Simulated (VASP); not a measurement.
# Ge4Pt in VASP: relaxation of the atoms with PBE

Aim: the relaxation of the atoms of Ge4Pt with PBE.

Program: VASP 6.6.1. These are calculated values, not measurements. Logs are shortened: lines on timing, memory, paths and dates and some standing lists are left out, and cuts for length are marked.

### Step 1. The cell of the first run

The cell holds a slab with vacuum, 5 atoms: a = 4.074 Å, b = 4.074 Å, c = 19.740 Å, α = 90.00°, β = 90.00°, γ = 120.00°.

### Step 2. Relaxation of the atoms, PBE

File INCAR:

```
SYSTEM = Ge4Pt
PREC = Accurate
ENCUT = 450
EDIFF = 1E-7
ISMEAR = 0
SIGMA = 0.1
LREAL = .False.
LASPH = .True.
NELM = 120
ALGO = Normal
ISIF = 2
LWAVE = .False.
LCHARG = .False.
LDIPOL = .True.
IDIPOL = 3
DIPOL = 0.5 0.5 0.358
GGA = PE
IBRION = 2
NSW = 36
EDIFFG = -0.025
GGA_COMPAT = .False.
NELMIN = 4
NELMDL = -8
```

File KPOINTS:

```
regular mesh
0
Gamma
  9 9 1
  0 0 0
```

File POSCAR:

```
Ge4Pt
1.0
    4.0740542166      0.0000000000      0.0000000000
   -2.0370271083      3.5282344480      0.0000000000
    0.0000000000      0.0000000000     19.7403206193
Ge Pt
4 1
Selective dynamics
Direct
    0.3333333333      0.6666666667      0.2026309540  F F F
    0.0000000000      0.0000000000      0.2447585796  F F F
    0.0000000000      0.0000000000      0.3792011865  F F F
    0.6666666667      0.3333333333      0.4174360072  F F F
    0.6666666667      0.3333333333      0.5471198177  F F T
```

Potentials or basis: VASP PAW PBE potentials, release 64 (Ge_d, Pt).

On the command line:

```
cat potpaw_PBE.64/Ge_d/POTCAR potpaw_PBE.64/Pt/POTCAR > POTCAR
mpirun -np 1 vasp_std > vasp.out
```

OUTCAR:

```text
SYSTEM = Ge4Pt
   PREC = Accurate
   ENCUT = 450
   EDIFF = 1E-7
   ISMEAR = 0
   LREAL = .False.
   LASPH = .True.
   NELM = 120
   ISIF = 2
   GGA = PE
   IBRION = 2
   NSW = 36
   EDIFFG = -0.025
   NELMIN = 4
   NELMDL = -8

 ion  position               nearest neighbor table
   1  0.333  0.667  0.203-   2 2.49   2 2.49   2 2.49
   2  0.000  0.000  0.245-   1 2.49   1 2.49   1 2.49   3 2.65
   3  0.000  0.000  0.379-   4 2.47   4 2.47   4 2.47   2 2.65
   4  0.667  0.333  0.417-   3 2.47   3 2.47   3 2.47   5 2.56
   5  0.667  0.333  0.547-   4 2.56

  LATTYP: Found a hexagonal cell.
 ALAT       =     4.0740542166
 C/A-ratio  =     4.8453750416

  Lattice vectors:

 A1 = (   4.0740542166,   0.0000000000,   0.0000000000)
 A2 = (  -2.0370271083,   3.5282344480,   0.0000000000)
 A3 = (   0.0000000000,   0.0000000000,  19.7403206193)

Analysis of symmetry for initial positions (statically):
=====================================================================
 Subroutine PRICEL returns:
 Original cell was already a primitive cell.

 Routine SETGRP: Setting up the symmetry group for a
 hexagonal supercell.

 Subroutine GETGRP returns: Found  6 space group operations
 (whereof  6 operations were pure point group operations)
 out of a pool of 24 trial point group operations.

The static configuration has the point symmetry C_3v.

Analysis of symmetry for dynamics (positions and initial velocities):
=====================================================================
 Subroutine PRICEL returns:
 Original cell was already a primitive cell.

 Routine SETGRP: Setting up the symmetry group for a
 hexagonal supercell.

 Subroutine GETGRP returns: Found  6 space group operations
 (whereof  6 operations were pure point group operations)
 out of a pool of 24 trial point group operations.

The dynamic configuration has the point symmetry C_3v.

Analysis of constrained symmetry for selective dynamics:
=====================================================================
 Subroutine PRICEL returns:
 Original cell was already a primitive cell.

 Routine SETGRP: Setting up the symmetry group for a
 hexagonal supercell.

 Subroutine GETGRP returns: Found  6 space group operations
 (whereof  6 operations were pure point group operations)
 out of a pool of 24 trial point group operations.

The constrained configuration has the point symmetry C_3v.

 Subroutine INISYM returns: Found  6 space group operations
 (whereof  6 operations are pure point group operations),
 and found     1 'primitive' translations

----------------------------------------------------------------------------------------

                                     Primitive cell

  volume of cell :     283.7517

  direct lattice vectors                    reciprocal lattice vectors
     4.074054217  0.000000000  0.000000000     0.245455742  0.141713939  0.000000000
    -2.037027108  3.528234448  0.000000000     0.000000000  0.283427877  0.000000000
     0.000000000  0.000000000 19.740320619     0.000000000  0.000000000  0.050657739

  length of vectors
     4.074054217  4.074054217 19.740320619     0.283427877  0.283427877  0.050657739

  position of ions in fractional coordinates (direct lattice)
     0.333333333  0.666666667  0.202630954
     0.000000000  0.000000000  0.244758580
     0.000000000  0.000000000  0.379201186
     0.666666667  0.333333333  0.417436007
     0.666666667  0.333333333  0.547119818

  ion indices of the primitive-cell ions
   primitive index   ion index
                 1           1
                 2           2
                 3           3
                 4           4
                 5           5

----------------------------------------------------------------------------------------

 KPOINTS: regular mesh

Automatic generation of k-mesh.
 Grid dimensions read from file:
 generate k-points for:    9    9    1

 Generating k-lattice:

  Cartesian coordinates                     Fractional coordinates (reciprocal lattice)
     0.027272860  0.015745993  0.000000000     0.111111111 -0.000000000  0.000000000
     0.000000000  0.031491986  0.000000000     0.000000000  0.111111111  0.000000000
     0.000000000  0.000000000  0.050657739     0.000000000  0.000000000  1.000000000

  Length of vectors
     0.031491986  0.031491986  0.050657739

  Shift w.r.t. Gamma in fractional coordinates (k-lattice)
     0.000000000  0.000000000  0.000000000

 Subroutine IBZKPT returns following result:
 ===========================================

 Found     12 irreducible k-points:

 Following reciprocal coordinates:
            Coordinates               Weight
  0.000000  0.000000  0.000000      1.000000
  0.111111 -0.000000  0.000000      6.000000
  0.222222 -0.000000  0.000000      6.000000
  0.333333 -0.000000  0.000000      6.000000
  0.444444 -0.000000  0.000000      6.000000
  0.111111  0.111111  0.000000      6.000000
  0.222222  0.111111  0.000000     12.000000
  0.333333  0.111111  0.000000     12.000000
  0.444444  0.111111  0.000000      6.000000
  0.222222  0.222222  0.000000      6.000000
  0.333333  0.222222  0.000000     12.000000
  0.333333  0.333333  0.000000      2.000000
   k-points           NKPTS =     12   k-points in BZ     NKDIM =     12   number of bands    NBANDS=     39
   number of dos      NEDOS =    301   number of ions     NIONS =      5
   total plane-waves  NPLWV = 109760
   dimension x,y,z NGX =    28 NGY =   28 NGZ =  140
   dimension x,y,z NGXF=    56 NGYF=   56 NGZF=  280
   ions per type =               4   1
   NGX,Y,Z   is equivalent  to a cutoff of  11.43, 11.43, 11.79 a.u.
   NGXF,Y,Z  is equivalent  to a cutoff of  22.85, 22.85, 23.58 a.u.
 SYSTEM =  Ge4Pt
   PREC   = accura    normal or accurate (medium, high low for compatibility)
   ISTART =      0    job   : 0-new  1-cont  2-samecut
   ICHARG =      2    charge: 1-file 2-atom 10-const
   ISPIN  =      1    spin polarized calculation?
   LNONCOLLINEAR =      F non collinear calculations
   LSORBIT =      F    spin-orbit coupling
   LASPH  =      T    aspherical Exc in radial PAW
   ENCUT  =  450.0 eV  33.07 Ry    5.75 a.u.   7.05  7.05 34.14*2*pi/ulx,y,z
   NELM   =    120;   NELMIN=  4; NELMDL= -8     # of ELM steps
   EDIFF  = 0.1E-06   stopping-criterion for ELM
   LREAL  =      F    real-space projection
   EDIFFG = -.3E-01   stopping-criterion for IOM
   NSW    =     36    number of steps for IOM
   IBRION =      2    ionic relax: 0-MD 1-quasi-New 2-CG
   NFREE  =      1    steps in history (QN), initial steepest desc. (CG)
   ISIF   =      2    stress and relaxation
   ISYM   =      2    0-nonsym 1-usesym 2-fastsym
   POTIM  = 0.5000    time-step for ionic-motion
   TEBEG  =    0.0;   TEEND  =   0.0 temperature during run
   PSTRESS=    0.0 pullay stress
   NELECT =      66.0000    total number of electrons
   NUPDOWN=      -1.0000    fix difference up-down
   EMIN   =  10.00;   EMAX   =-10.00  energy-range for DOS
   EFERMI =   0.00;   METHOD = LEGACY
   ISMEAR =     0;   SIGMA  =   0.10  broadening in eV -4-tet -1-fermi 0-gaus
   EFERMI_NEDOS =   21; number of points for ismear=-14 and -15
   IALGO  =     38    algorithm
   IMIX   =      4    mixing-type and parameters
     AMIX     =   0.40;   BMIX     =  1.00
     AMIX_MAG =   1.60;   BMIX_MAG =  1.00
  volume/ion in A,a.u.               =      56.75       382.97
  Fermi-wavevector in a.u.,A,eV,Ry     =   1.006800  1.902577 13.791502  1.013647
  Thomas-Fermi vector in A             =   2.139565
   LORBIT       =      0    0 simple, 1 ext, 2 COOP (PROOUT), +10 PAW based schemes
   GGA     = PE    functional components
   LHFCALC =     F    Hartree Fock is set to
   AEXX    =    0.0000 exact exchange contribution
   IVDW    =     0    specifies the selected vdW correction
   LEPSILON=     F    determine dielectric tensor
   LRPA    =     F    only Hartree local field effects (RPA)
 conjugate gradient relaxation of ions
 non-spin polarized calculation
 Gauss-broadening in eV      SIGMA  =   0.10
  energy-cutoff  :      450.00
  volume of cell :      283.75
 maximum number of plane-waves:      6177
   NGX = 15   NGY = 15   NGZ = 69

--------------------------------------- Ionic step        1  -------------------------------------------

 number of electron      65.9999983 magnetization

 Free energy of the ion-electron system (eV)
  ---------------------------------------------------
  ext. energy  EPLUGINS =         0.00000000
  ---------------------------------------------------
  free energy    TOTEN  =       -20.25413624 eV

  energy without entropy =      -20.23106874  energy(sigma->0) =      -20.24260249

------------------------ aborting loop because EDIFF is reached ----------------------------------------

  FORCE on cell =-STRESS in cart. coord.  units (eV):
  Direction    XX          YY          ZZ          XY          YZ          ZX
  --------------------------------------------------------------------------------------
  -------------------------------------------------------------------------------------
  Total       -1.8349970     -1.8349970     -6.3390834      0.0000000      0.0000000     -0.0000000
  in kB      -10.3611391    -10.3611391    -35.7930414      0.0000000      0.0000000     -0.0000000
  external PRESSURE =     -18.8384399 kB  Pullay stress =       0.0000000 kB
[... 59 lines left out ...]
  FREE ENERGIE OF THE ION-ELECTRON SYSTEM (eV)
  ---------------------------------------------------
  free  energy   TOTEN  =       -20.4168024094 eV

  energy  without entropy=      -20.3964533530  energy(sigma->0) =      -20.40662788

 dipolmoment           0.000000      0.000000     -0.048813 electrons x Angstroem

--------------------------------------- Ionic step        3  -------------------------------------------

 number of electron      65.9999983 magnetization

------------------------ aborting loop because EDIFF is reached ----------------------------------------
[... 36 lines left out ...]
 number of electron      65.9999981 magnetization

------------------------ aborting loop because EDIFF is reached ----------------------------------------

 vacuum level on the upper side and lower side of the slab       (xc-potential included)        -0.051        -0.231

  FORCE on cell =-STRESS in cart. coord.  units (eV):
  Direction    XX          YY          ZZ          XY          YZ          ZX
  --------------------------------------------------------------------------------------
  -------------------------------------------------------------------------------------
  Total       -1.3352182     -1.3352182     -1.6386682     -0.0000000      0.0000000      0.0000000
  in kB       -7.5391850     -7.5391850     -9.2525868     -0.0000000      0.0000000      0.0000000
  external PRESSURE =      -8.1103189 kB  Pullay stress =       0.0000000 kB
[... 26 lines left out ...]
--------------------------------------- Ionic step        5  -------------------------------------------

 number of electron      65.9999981 magnetization

 dipolmoment           0.000000      0.000000      0.013782 electrons x Angstroem

 Free energy of the ion-electron system (eV)
  ---------------------------------------------------
  ext. energy  EPLUGINS =         0.00000000
  ---------------------------------------------------
  free energy    TOTEN  =       -20.56756328 eV

  energy without entropy =      -20.54833997  energy(sigma->0) =      -20.55795162

 E-fermi :  -0.8509     XC(G=0):  -4.9577

 val. band max:       -0.8762891722   @ k =   0.1111  -0.0000   0.0000
 cond. band min:      -0.7896567541   @ k =   0.1111  -0.0000   0.0000
 fundamental gap:      0.0866324182
 Fermi energy:        -0.8508760216

 k-point     1 :       0.0000    0.0000    0.0000
  band No.  band energies     occupation
      1     -25.3764      2.00000
      2     -25.3764      2.00000
      3     -25.3744      2.00000
      4     -25.3115      2.00000
      5     -25.3115      2.00000
      6     -25.2594      2.00000
[... 493 lines left out ...]
     38       3.5181      0.00000
     39       3.9509      0.00000

------------------------ aborting loop because EDIFF is reached ----------------------------------------

 vacuum level on the upper side and lower side of the slab       (xc-potential included)         0.074        -0.096

  FORCE on cell =-STRESS in cart. coord.  units (eV):
  Direction    XX          YY          ZZ          XY          YZ          ZX
  --------------------------------------------------------------------------------------
  -------------------------------------------------------------------------------------
  Total       -1.3103570     -1.3103570     -1.3476579      0.0000000      0.0000000      0.0000000
  in kB       -7.3988082     -7.3988082     -7.6094241      0.0000000      0.0000000      0.0000000
  external PRESSURE =      -7.4690135 kB  Pullay stress =       0.0000000 kB
[... 20 lines left out ...]
  FREE ENERGIE OF THE ION-ELECTRON SYSTEM (eV)
  ---------------------------------------------------
  free  energy   TOTEN  =       -20.5675632760 eV

  energy  without entropy=      -20.5483399670  energy(sigma->0) =      -20.55795162

 reached required accuracy - stopping structural energy minimisation

 vacuum level on the upper side and lower side of the slab         3.683         3.509
```

Wall time 21 min (1 thread of Intel Xeon 8259CL, shared host); peak memory 0.38 GiB.

Results:

| Item | Value |
| --- | --- |
| Free energy | -20.5676 eV |
| Energy gained by relaxing | 62.7 meV/atom |
| Ionic steps | 5 |
| Band gap on the k mesh | zero (bands 33 and 34 overlap by 0.10 eV) |

The path:
```tsv
step	energy change (eV)	largest force on free atoms (eV/Å)	pressure (GPa)
1	0.0000	1.9224	-1.88
2	-0.1627	1.5446	-1.61
3	-0.3106	0.2886	-0.60
4	-0.3128	0.1290	-0.81
5	-0.3134	0.0065	-0.75
```

Final structure:
```yaml
crystal:
  lattice:
    - [4.07405, 0.00000, 0.00000]
    - [-2.03703, 3.52823, 0.00000]
    - [0.00000, 0.00000, 19.74032]
  atoms:
    - { symbol: Ge, position: [0.33333, 0.66667, 0.20263] }
    - { symbol: Ge, position: [0.00000, 0.00000, 0.24476] }
    - { symbol: Ge, position: [0.00000, 0.00000, 0.37920] }
    - { symbol: Ge, position: [0.66667, 0.33333, 0.41744] }
    - { symbol: Pt, position: [0.66667, 0.33333, 0.53384] }
```

Caveat: spin-orbit coupling is left out, which moves the levels of the heavy elements.

The gap in the log of VASP goes by the Fermi energy; the results here count the filled bands.